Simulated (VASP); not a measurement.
# BeH2 (Fm-3m) in VASP: a series of runs, part 2 of 2

VASP 6.6.1.

### 3 Single point, PBE-based screened hybrid with 35 % exact exchange

Contents of POSCAR:

```
BeH2
1.0
    0.0000000000      1.9749473532      1.9749473532
    1.9749473532      0.0000000000      1.9749473532
    1.9749473532      1.9749473532      0.0000000000
Be H
1 2
Direct
    0.0000000000      0.0000000000      0.0000000000
    0.2500000000      0.2500000000      0.2500000000
    0.7500000000      0.7500000000      0.7500000000
```

Contents of INCAR.step1:

```
ALGO = Normal
EDIFF = 1E-5
ENCUT = 520
GGA = PE
GGA_COMPAT = False
ISIF = 2
ISMEAR = -1
LASPH = True
LREAL = False
LWAVE = True
NBANDS = 9
NELM = 120
PREC = Accurate
SIGMA = 0.02
```

Contents of INCAR.step2:

```
AEXX = 0.35
ALGO = Normal
EDIFF = 1E-6
ENCUT = 520
GGA = PE
GGA_COMPAT = False
HFSCREEN = 0.3
ISIF = 2
ISMEAR = -1
ISTART = 1
LASPH = True
LCHARG = True
LELF = True
LHFCALC = True
LREAL = False
LVHAR = True
LWAVE = False
NBANDS = 9
NELM = 120
PREC = Accurate
PRECFOCK = Normal
SIGMA = 0.02
```

Contents of KPOINTS:

```
k-points
0
Gamma
  6 6 6
```

Potentials or basis: VASP PAW PBE potentials, release 64 (Be, H).

Run with:

```
> cat potpaw_PBE.64/Be/POTCAR potpaw_PBE.64/H/POTCAR > POTCAR
> cp INCAR.step1 INCAR
> mpirun -np 1 vasp_std > vasp.out
> cp INCAR.step2 INCAR
> mpirun -np 1 vasp_std > vasp.out
```

OUTCAR:

```text
AEXX = 0.35
   EDIFF = 1E-6
   ENCUT = 520
   GGA = PE
   HFSCREEN = 0.3
   ISIF = 2
   ISMEAR = -1
   ISTART = 1
   LASPH = True
   LHFCALC = True
   LREAL = False
   NELM = 120
   PREC = Accurate
   PRECFOCK = Normal

 ion  position               nearest neighbor table
   1  0.000  0.000  0.000-
   2  0.250  0.250  0.250-
   3  0.750  0.750  0.750-

  LATTYP: Found a face centered cubic cell.
 ALAT       =     3.9498947064

  Lattice vectors:

 A1 = (   0.0000000000,   1.9749473532,   1.9749473532)
 A2 = (   1.9749473532,   0.0000000000,   1.9749473532)
 A3 = (   1.9749473532,   1.9749473532,   0.0000000000)

Analysis of symmetry for initial positions (statically):
=====================================================================
 Subroutine PRICEL returns:
 Original cell was already a primitive cell.

 Routine SETGRP: Setting up the symmetry group for a
 face centered cubic supercell.

 Subroutine GETGRP returns: Found 48 space group operations
 (whereof 48 operations were pure point group operations)
 out of a pool of 48 trial point group operations.

The static configuration has the point symmetry O_h .

Analysis of symmetry for dynamics (positions and initial velocities):
=====================================================================
 Subroutine PRICEL returns:
 Original cell was already a primitive cell.

 Routine SETGRP: Setting up the symmetry group for a
 face centered cubic supercell.

 Subroutine GETGRP returns: Found 48 space group operations
 (whereof 48 operations were pure point group operations)
 out of a pool of 48 trial point group operations.

The dynamic configuration has the point symmetry O_h .

 Subroutine INISYM returns: Found 48 space group operations
 (whereof 48 operations are pure point group operations),
 and found     1 'primitive' translations

----------------------------------------------------------------------------------------

                                     Primitive cell

  volume of cell :      15.4062

  direct lattice vectors                    reciprocal lattice vectors
     0.000000000  1.974947353  1.974947353    -0.253171306  0.253171306  0.253171306
     1.974947353  0.000000000  1.974947353     0.253171306 -0.253171306  0.253171306
     1.974947353  1.974947353  0.000000000     0.253171306  0.253171306 -0.253171306

  length of vectors
     2.792997332  2.792997332  2.792997332     0.438505564  0.438505564  0.438505564

  position of ions in fractional coordinates (direct lattice)
     0.000000000  0.000000000  0.000000000
     0.250000000  0.250000000  0.250000000
     0.750000000  0.750000000  0.750000000

  ion indices of the primitive-cell ions
   primitive index   ion index
                 1           1
                 2           2
                 3           3

[... 42 lines left out ...]
 -0.333333  0.333333  0.166667     24.000000
 -0.333333  0.500000  0.166667     12.000000
   k-points           NKPTS =     16   k-points in BZ     NKDIM =    216   number of bands    NBANDS=      9
   number of dos      NEDOS =    301   number of ions     NIONS =      3
   total plane-waves  NPLWV =  13824
   dimension x,y,z NGX =    24 NGY =   24 NGZ =   24
   dimension x,y,z NGXF=    48 NGYF=   48 NGZF=   48
   ions per type =               1   2
   NGX,Y,Z   is equivalent  to a cutoff of  14.29, 14.29, 14.29 a.u.
   NGXF,Y,Z  is equivalent  to a cutoff of  28.57, 28.57, 28.57 a.u.
 SYSTEM =  unknown system
   PREC   = accura    normal or accurate (medium, high low for compatibility)
   ISTART =      1    job   : 0-new  1-cont  2-samecut
   ICHARG =      0    charge: 1-file 2-atom 10-const
   ISPIN  =      1    spin polarized calculation?
   LNONCOLLINEAR =      F non collinear calculations
   LSORBIT =      F    spin-orbit coupling
   LASPH  =      T    aspherical Exc in radial PAW
   ENCUT  =  520.0 eV  38.22 Ry    6.18 a.u.   5.19  5.19  5.19*2*pi/ulx,y,z
   NELM   =    120;   NELMIN=  2; NELMDL=  0     # of ELM steps
   EDIFF  = 0.1E-05   stopping-criterion for ELM
   LREAL  =      F    real-space projection
   EDIFFG = 0.1E-04   stopping-criterion for IOM
   NSW    =      0    number of steps for IOM
   IBRION =     -1    ionic relax: 0-MD 1-quasi-New 2-CG
   NFREE  =      0    steps in history (QN), initial steepest desc. (CG)
   ISIF   =      2    stress and relaxation
   ISYM   =      3    0-nonsym 1-usesym 2-fastsym
   POTIM  = 0.5000    time-step for ionic-motion
   TEBEG  =    0.0;   TEEND  =   0.0 temperature during run
   PSTRESS=    0.0 pullay stress
   NELECT =       4.0000    total number of electrons
   NUPDOWN=      -1.0000    fix difference up-down
   EMIN   =  10.00;   EMAX   =-10.00  energy-range for DOS
   EFERMI =   0.00;   METHOD = LEGACY
   ISMEAR =    -1;   SIGMA  =   0.02  broadening in eV -4-tet -1-fermi 0-gaus
   EFERMI_NEDOS =   21; number of points for ismear=-14 and -15
   IALGO  =     38    algorithm
   IMIX   =      1    mixing-type and parameters
     AMIX     =   0.40;   BMIX     =  1.00
     AMIX_MAG =   1.60;   BMIX_MAG =  1.00
  volume/ion in A,a.u.               =       5.14        34.66
  Fermi-wavevector in a.u.,A,eV,Ry     =   1.044390  1.973611 14.840557  1.090750
  Thomas-Fermi vector in A             =   2.179140
   LORBIT       =      0    0 simple, 1 ext, 2 COOP (PROOUT), +10 PAW based schemes
   GGA     = PE    functional components
   LHFCALC =     T    Hartree Fock is set to
   PRECFOCK=normal    Normal, Fast or Accurate (Low or Medium for compatibility)
   ENCUT4O =  -1.0   cutoff for four orbital integrals eV
   NKREDX  =     1    reduce k-point grid by
   NKREDY  =     1    reduce k-point grid by
   NKREDZ  =     1    reduce k-point grid by
   AEXX    =    0.3500 exact exchange contribution
   HFSCREEN=    0.3000 screening length (either q_TF or 0.3 A-1)
   HFSCREENC=   0.3000 screening length for correlation (either q_TF or 0.3 A-1)
   ENCUTFOCK=  -1.0 apply spherical cutoff to Coloumb kernel
   IVDW    =     0    specifies the selected vdW correction
   LEPSILON=     F    determine dielectric tensor
   LRPA    =     F    only Hartree local field effects (RPA)
 non-spin polarized calculation
  energy-cutoff  :      520.00
  volume of cell :       15.41
 maximum number of plane-waves:       432
 NGX is ok and might be reduce to    24
  NGX = 16; NGY = 16; NGZ = 16

 number of electron       3.9999999 magnetization

 Free energy of the ion-electron system (eV)
  ---------------------------------------------------
  ext. energy  EPLUGINS =         0.00000000
  ---------------------------------------------------
  free energy    TOTEN  =       -10.45634374 eV

  energy without entropy =      -10.45634374  energy(sigma->0) =      -10.45634374

 E-fermi :   5.6323     XC(G=0):  -7.9231

 val. band max:        5.1415282110   @ k =  -0.3333   0.5000   0.1667
 cond. band min:       6.1820408294   @ k =  -0.3333   0.3333   0.0000
 fundamental gap:      1.0405126184
 Fermi energy:         5.6323409501

 k-point     1 :       0.0000    0.0000    0.0000
  band No.  band energies     occupation
      1     -10.8017      2.00000
      2       9.6161      0.00000
      3      16.0216      0.00000
      4      16.0216      0.00000
      5      16.0216      0.00000
      6      21.3574      0.00000
      7      21.3574      0.00000
      8      21.3574      0.00000
      9      26.7022      0.00000
[... 169 lines left out ...]
 k-point    16 :      -0.3333    0.5000    0.1667
  band No.  band energies     occupation
      1      -3.3515      2.00000
      2      -0.0402      2.00000
      3       5.1415      2.00000
      4       7.5817      0.00000
      5      14.4864      0.00000
      6      19.5558      0.00000
      7      22.6088      0.00000
      8      29.9653      0.00000
      9      35.6796      0.00000

------------------------ aborting loop because EDIFF is reached ----------------------------------------

  FORCE on cell =-STRESS in cart. coord.  units (eV):
  Direction    XX          YY          ZZ          XY          YZ          ZX
  --------------------------------------------------------------------------------------
  -------------------------------------------------------------------------------------
  Total       -0.2009031     -0.2009031     -0.2009031     -0.0000000      0.0000000      0.0000000
  in kB      -20.8929964    -20.8929964    -20.8929964     -0.0000000      0.0000000      0.0000000
  external PRESSURE =     -20.8929964 kB  Pullay stress =       0.0000000 kB

 VOLUME and BASIS-vectors are now :
 -----------------------------------------------------------------------------
  energy-cutoff  :      520.00
  volume of cell :       15.41
      direct lattice vectors                 reciprocal lattice vectors
     0.000000000  1.974947353  1.974947353    -0.253171306  0.253171306  0.253171306
     1.974947353  0.000000000  1.974947353     0.253171306 -0.253171306  0.253171306
     1.974947353  1.974947353  0.000000000     0.253171306  0.253171306 -0.253171306

 POSITION                                       TOTAL-FORCE (eV/Angst)
 -----------------------------------------------------------------------------------
      0.00000      0.00000      0.00000         0.000000     -0.000000     -0.000000
      0.98747      0.98747      0.98747         0.000000      0.000000      0.000000
      2.96242      2.96242      2.96242        -0.000000     -0.000000      0.000000
 -----------------------------------------------------------------------------------
    total drift:                               -0.000000     -0.000000     -0.000000

  FREE ENERGIE OF THE ION-ELECTRON SYSTEM (eV)
  ---------------------------------------------------
  free  energy   TOTEN  =       -10.4563437373 eV

  energy  without entropy=      -10.4563437373  energy(sigma->0) =      -10.45634374
```

It took 82 s on 1 thread of Intel Xeon 8481C, shared host; peak memory 0.24 GiB.

Results:

| Property | Result |
| --- | --- |
| Free energy | -10.4563 eV |
| Pressure | -2.1 GPa |
| Band gap on the k mesh | zero (bands 2 and 3 overlap by 5.07 eV) |

Caveat: the k points lie up to 0.46 Å⁻¹ apart, too coarse for converged energies and pressures of a metal; the structure was generated, so it needn't be the stable form of BeH2; the PAW data sets were made with another functional, which shifts forces and pressure a little.

The gap in the log of VASP goes by the Fermi energy; the results here count the filled bands.